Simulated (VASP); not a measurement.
# Lu (Pm-3m) in VASP: further runs

Runs on Lu. Level: PBE. Tasks: electric field gradients.

Everything below comes from runs of VASP 6.6.1. Logs are shortened: lines on timing, memory, paths and dates and some standing lists are left out, and cuts for length are marked.

## 1. The cell of the first run

It takes space group Pm-3m (No. 221, cubic). The conventional cell has a = 3.138 Å, b = 3.138 Å, c = 3.138 Å, α = 90.00°, β = 90.00°, γ = 90.00°. Within 4.1 Å of Lu (site symmetry m-3m) lie 6 Lu at 3.14 Å.

This isn't the form of Lu at room conditions, which is hcp.

## 2. Electric field gradients, PBE

INCAR

```
SYSTEM = Lu
PREC = Accurate
ENCUT = 520
EDIFF = 1E-8
ISMEAR = -4
SIGMA = 0.1
LREAL = .False.
LASPH = .True.
NELM = 60
ALGO = Normal
ISIF = 2
LWAVE = .False.
LCHARG = .False.
GGA = PE
LEFG = .True.
NBANDS = 18
```

KPOINTS

```
Automatic mesh
0
Gamma
  13 13 13
  0 0 0
```

POSCAR

```
Lu
1.0
    3.1380053472      0.0000000000      0.0000000000
    0.0000000000      3.1380053472      0.0000000000
    0.0000000000      0.0000000000      3.1380053472
Lu
1
Direct
    0.0000000000      0.0000000000      0.0000000000
```

Potentials or basis: VASP PAW PBE potentials, release 64 (Lu).

The run is started by

```
$ cat potpaw_PBE.64/Lu/POTCAR > POTCAR
$ mpirun -np 1 vasp_std > vasp.out
```

OUTCAR:

```text
SYSTEM = Lu
   PREC = Accurate
   ENCUT = 520
   EDIFF = 1E-8
   ISMEAR = -4
   LREAL = .False.
   LASPH = .True.
   NELM = 60
   ISIF = 2
   GGA = PE

 ion  position               nearest neighbor table
   1  0.000  0.000  0.000-

  LATTYP: Found a simple cubic cell.
 ALAT       =     3.1380053472

  Lattice vectors:

 A1 = (   3.1380053472,   0.0000000000,   0.0000000000)
 A2 = (   0.0000000000,   3.1380053472,   0.0000000000)
 A3 = (   0.0000000000,   0.0000000000,   3.1380053472)

Analysis of symmetry for initial positions (statically):
=====================================================================
 Subroutine PRICEL returns:
 Original cell was already a primitive cell.

 Routine SETGRP: Setting up the symmetry group for a
 simple cubic supercell.

 Subroutine GETGRP returns: Found 48 space group operations
 (whereof 48 operations were pure point group operations)
 out of a pool of 48 trial point group operations.

The static configuration has the point symmetry O_h .

Analysis of symmetry for dynamics (positions and initial velocities):
=====================================================================
 Subroutine PRICEL returns:
 Original cell was already a primitive cell.

 Routine SETGRP: Setting up the symmetry group for a
 simple cubic supercell.

 Subroutine GETGRP returns: Found 48 space group operations
 (whereof 48 operations were pure point group operations)
 out of a pool of 48 trial point group operations.

The dynamic configuration has the point symmetry O_h .

 Subroutine INISYM returns: Found 48 space group operations
 (whereof 48 operations are pure point group operations),
 and found     1 'primitive' translations

----------------------------------------------------------------------------------------

                                     Primitive cell

  volume of cell :      30.9002

  direct lattice vectors                    reciprocal lattice vectors
     3.138005347  0.000000000  0.000000000     0.318673772  0.000000000  0.000000000
     0.000000000  3.138005347  0.000000000     0.000000000  0.318673772  0.000000000
     0.000000000  0.000000000  3.138005347     0.000000000  0.000000000  0.318673772

  length of vectors
     3.138005347  3.138005347  3.138005347     0.318673772  0.318673772  0.318673772

  position of ions in fractional coordinates (direct lattice)
     0.000000000  0.000000000  0.000000000

  ion indices of the primitive-cell ions
   primitive index   ion index
                 1           1

----------------------------------------------------------------------------------------

 KPOINTS: Automatic mesh

Automatic generation of k-mesh.
 Grid dimensions read from file:
 generate k-points for:   13   13   13

 Generating k-lattice:

  Cartesian coordinates                     Fractional coordinates (reciprocal lattice)
     0.024513367  0.000000000  0.000000000     0.076923077  0.000000000  0.000000000
     0.000000000  0.024513367  0.000000000     0.000000000  0.076923077  0.000000000
     0.000000000  0.000000000  0.024513367     0.000000000  0.000000000  0.076923077

  Length of vectors
     0.024513367  0.024513367  0.024513367

  Shift w.r.t. Gamma in fractional coordinates (k-lattice)
     0.000000000  0.000000000  0.000000000

 TETIRR: Found   1081 inequivalent tetrahedra from    13182

 Subroutine IBZKPT returns following result:
 ===========================================

 Found     84 irreducible k-points:

 Following reciprocal coordinates:
            Coordinates               Weight
  0.000000  0.000000  0.000000      1.000000
  0.076923  0.000000  0.000000      6.000000
  0.153846  0.000000  0.000000      6.000000
  0.230769  0.000000  0.000000      6.000000
  0.307692  0.000000  0.000000      6.000000
  0.384615  0.000000  0.000000      6.000000
[... 16 lines left out ...]
  0.307692  0.307692  0.000000     12.000000
  0.384615  0.307692  0.000000     24.000000
 [... further k-points ...]
   k-points           NKPTS =     84   k-points in BZ     NKDIM =     84   number of bands    NBANDS=     18
   number of dos      NEDOS =    301   number of ions     NIONS =      1
   total plane-waves  NPLWV =  13824
   dimension x,y,z NGX =    24 NGY =   24 NGZ =   24
   dimension x,y,z NGXF=    48 NGYF=   48 NGZF=   48
   ions per type =               1
   NGX,Y,Z   is equivalent  to a cutoff of  12.71, 12.71, 12.71 a.u.
   NGXF,Y,Z  is equivalent  to a cutoff of  25.43, 25.43, 25.43 a.u.
 SYSTEM =  Lu
   PREC   = accura    normal or accurate (medium, high low for compatibility)
   ISTART =      0    job   : 0-new  1-cont  2-samecut
   ICHARG =      2    charge: 1-file 2-atom 10-const
   ISPIN  =      1    spin polarized calculation?
   LNONCOLLINEAR =      F non collinear calculations
   LSORBIT =      F    spin-orbit coupling
   LASPH  =      T    aspherical Exc in radial PAW
   ENCUT  =  520.0 eV  38.22 Ry    6.18 a.u.   5.83  5.83  5.83*2*pi/ulx,y,z
   NELM   =     60;   NELMIN=  2; NELMDL= -5     # of ELM steps
   EDIFF  = 0.1E-07   stopping-criterion for ELM
   LREAL  =      F    real-space projection
   EDIFFG = 0.1E-06   stopping-criterion for IOM
   NSW    =      0    number of steps for IOM
   IBRION =     -1    ionic relax: 0-MD 1-quasi-New 2-CG
   NFREE  =      0    steps in history (QN), initial steepest desc. (CG)
   ISIF   =      2    stress and relaxation
   ISYM   =      2    0-nonsym 1-usesym 2-fastsym
   POTIM  = 0.5000    time-step for ionic-motion
   TEBEG  =    0.0;   TEEND  =   0.0 temperature during run
   PSTRESS=    0.0 pullay stress
   NELECT =      25.0000    total number of electrons
   NUPDOWN=      -1.0000    fix difference up-down
   EMIN   =  10.00;   EMAX   =-10.00  energy-range for DOS
   EFERMI =   0.00;   METHOD = LEGACY
   ISMEAR =    -4;   SIGMA  =   0.10  broadening in eV -4-tet -1-fermi 0-gaus
   EFERMI_NEDOS =   21; number of points for ismear=-14 and -15
   IALGO  =     38    algorithm
   IMIX   =      4    mixing-type and parameters
     AMIX     =   0.40;   BMIX     =  1.00
     AMIX_MAG =   1.60;   BMIX_MAG =  1.00
  volume/ion in A,a.u.               =      30.90       208.52
  Fermi-wavevector in a.u.,A,eV,Ry     =   1.525461  2.882704 31.661189  2.327032
  Thomas-Fermi vector in A             =   2.633628
   LORBIT       =      0    0 simple, 1 ext, 2 COOP (PROOUT), +10 PAW based schemes
   GGA     = PE    functional components
   LHFCALC =     F    Hartree Fock is set to
   AEXX    =    0.0000 exact exchange contribution
   IVDW    =     0    specifies the selected vdW correction
   LEPSILON=     F    determine dielectric tensor
   LRPA    =     F    only Hartree local field effects (RPA)
 non-spin polarized calculation
 Fermi weights with tetrahedron method witout Bloechl corrections
  energy-cutoff  :      520.00
  volume of cell :       30.90
 maximum number of plane-waves:       851
 NGX is ok and might be reduce to    24
   NGX = 11   NGY = 11   NGZ = 11

 number of electron      24.9999984 magnetization

 Free energy of the ion-electron system (eV)
  ---------------------------------------------------
  ext. energy  EPLUGINS =         0.00000000
  ---------------------------------------------------
  free energy    TOTEN  =        -3.61742458 eV

  energy without entropy =       -3.61742458  energy(sigma->0) =       -3.61742458

 E-fermi :   1.9819     XC(G=0): -10.3339

 val. band max:        2.0031699335   @ k =   0.4615   0.4615   0.0769
 cond. band min:       1.9775720863   @ k =   0.4615   0.3846   0.3846
 fundamental gap:     -0.0255978471
 Fermi energy:         1.9819459192

 k-point     1 :       0.0000    0.0000    0.0000
  band No.  band energies     occupation
      1     -54.6400      2.00000
      2     -25.0081      2.00000
      3     -25.0081      2.00000
      4     -25.0081      2.00000
      5      -3.8229      2.00000
      6      -3.3724      2.00000
[... 10 lines left out ...]
     17       8.3417      0.00000
     18      12.9810      0.00000

 k-point     2 :       0.0769    0.0000    0.0000
  band No.  band energies     occupation
      1     -54.6380      2.00000
      2     -25.0469      2.00000
      3     -25.0048      2.00000
      4     -25.0048      2.00000
      5      -3.6940      2.00000
      6      -3.3749      2.00000
[... 10 lines left out ...]
     17       8.3596      0.00000
     18      12.2708      0.00000

 k-point     3 :       0.1538    0.0000    0.0000
  band No.  band energies     occupation
      1     -54.6325      2.00000
      2     -25.1531      2.00000
      3     -24.9958      2.00000
      4     -24.9958      2.00000
      5      -3.3816      2.00000
      6      -3.3730      2.00000
[... 10 lines left out ...]
     17       8.4095      0.00000
     18      11.0468      0.00000

 k-point     4 :       0.2308    0.0000    0.0000
  band No.  band energies     occupation
      1     -54.6247      2.00000
      2     -25.2996      2.00000
      3     -24.9831      2.00000
      4     -24.9831      2.00000
      5      -3.3909      2.00000
      6      -3.3888      2.00000
[... 10 lines left out ...]
     17       8.4812      0.00000
     18      10.0649      0.00000

 k-point     5 :       0.3077    0.0000    0.0000
  band No.  band energies     occupation
      1     -54.6165      2.00000
      2     -25.4511      2.00000
      3     -24.9696      2.00000
      4     -24.9696      2.00000
      5      -3.4108      2.00000
      6      -3.4005      2.00000
[... 10 lines left out ...]
     17       8.5588      0.00000
     18       9.6723      0.00000

 k-point     6 :       0.3846    0.0000    0.0000
  band No.  band energies     occupation
      1     -54.6096      2.00000
      2     -25.5737      2.00000
      3     -24.9584      2.00000
      4     -24.9584      2.00000
      5      -3.4276      2.00000
      6      -3.4082      2.00000
[... 307 lines left out ...]
 k-point    21 :       0.3846    0.2308    0.0000
  band No.  band energies     occupation
      1     -54.5947      2.00000
      2     -25.5380      2.00000
      3     -25.2380      2.00000
      4     -24.9345      2.00000
      5      -3.4196      2.00000
      6      -3.3861      2.00000
[... 10 lines left out ...]
     17       7.1988      0.00000
     18      10.5388      0.00000

 k-point    22 :       0.4615    0.2308    0.0000
  band No.  band energies     occupation
      1     -54.5908      2.00000
      2     -25.6048      2.00000
      3     -25.2303      2.00000
      4     -24.9283      2.00000
      5      -3.4278      2.00000
      6      -3.3894      2.00000
[... 10 lines left out ...]
     17       7.2532      0.00000
     18      10.6030      0.00000

 k-point    23 :       0.3077    0.3077    0.0000
  band No.  band energies     occupation
      1     -54.5933      2.00000
      2     -25.4071      2.00000
      3     -25.3912      2.00000
      4     -24.9324      2.00000
      5      -3.4043      2.00000
      6      -3.4015      2.00000
[... 10 lines left out ...]
     17       6.6436      0.00000
     18      10.9710      0.00000

 k-point    24 :       0.3846    0.3077    0.0000
  band No.  band energies     occupation
      1     -54.5866      2.00000
      2     -25.5185      2.00000
      3     -25.3836      2.00000
      4     -24.9216      2.00000
      5      -3.4170      2.00000
      6      -3.4015      2.00000
[... 10 lines left out ...]
     17       6.6187      0.00000
     18      10.6382      0.00000

 [... further k-points ...]

------------------------ aborting loop because EDIFF is reached ----------------------------------------

  FORCE on cell =-STRESS in cart. coord.  units (eV):
  Direction    XX          YY          ZZ          XY          YZ          ZX
  --------------------------------------------------------------------------------------
  -------------------------------------------------------------------------------------
  Total        0.4659625      0.4659625      0.4659625      0.0000000      0.0000000     -0.0000000
  in kB       24.1601972     24.1601972     24.1601972      0.0000000      0.0000000     -0.0000000
  external PRESSURE =      24.1601972 kB  Pullay stress =       0.0000000 kB

 VOLUME and BASIS-vectors are now :
 -----------------------------------------------------------------------------
  energy-cutoff  :      520.00
  volume of cell :       30.90
      direct lattice vectors                 reciprocal lattice vectors
     3.138005347  0.000000000  0.000000000     0.318673772  0.000000000  0.000000000
     0.000000000  3.138005347  0.000000000     0.000000000  0.318673772  0.000000000
     0.000000000  0.000000000  3.138005347     0.000000000  0.000000000  0.318673772

 POSITION                                       TOTAL-FORCE (eV/Angst)
 -----------------------------------------------------------------------------------
      0.00000      0.00000      0.00000         0.000000      0.000000      0.000000
 -----------------------------------------------------------------------------------
    total drift:                               -0.000000      0.000000     -0.000000

  FREE ENERGIE OF THE ION-ELECTRON SYSTEM (eV)
  ---------------------------------------------------
  free  energy   TOTEN  =        -3.6174245798 eV

  energy  without entropy=       -3.6174245798  energy(sigma->0) =       -3.61742458

 Electric field gradients (V/A^2)
---------------------------------------------------------------------
 ion       V_xx      V_yy      V_zz      V_xy      V_xz      V_yz
---------------------------------------------------------------------
   1      -0.000    -0.000    -0.000     0.000    -0.000    -0.000
---------------------------------------------------------------------

 Electric field gradients after diagonalization (V/A^2)
 (convention: |V_zz| > |V_xx| > |V_yy|)
----------------------------------------------------------------------
 ion       V_xx      V_yy      V_zz     asymmetry (V_yy - V_xx)/ V_zz
----------------------------------------------------------------------
   1      -0.000    -0.000    -0.000      -0.118
----------------------------------------------------------------------

           NMR quadrupolar parameters

 Cq : quadrupolar parameter    Cq=e*Q*V_zz/h
 eta: asymmetry parameters     (V_yy - V_xx)/ V_zz
 Q  : nuclear electric quadrupole moment in mb (millibarn)
----------------------------------------------------------------------
 ion       Cq(MHz)       eta       Q (mb)
----------------------------------------------------------------------
   1      -0.000      -0.118       1.000
----------------------------------------------------------------------
```

It took 33 s on 1 thread of AMD EPYC 7R43 (Zen 3), shared host; peak memory 0.15 GiB.

What came out:

```
Free energy                             : -3.6174 eV
Pressure                                : 2.4 GPa
Band gap on the k mesh                  : zero (an odd number of electrons rules out a gap without spin polarisation)
Largest electric field gradient by atom : under 0.05 V/Å² on every atom
```

Caveat: spin-orbit coupling is left out, which moves the levels of the heavy elements; tetrahedron occupations give inexact forces and stress in metals.

(Part 1 of 2 ends here.)

The gap in the log of VASP goes by the Fermi energy; the results here count the filled bands.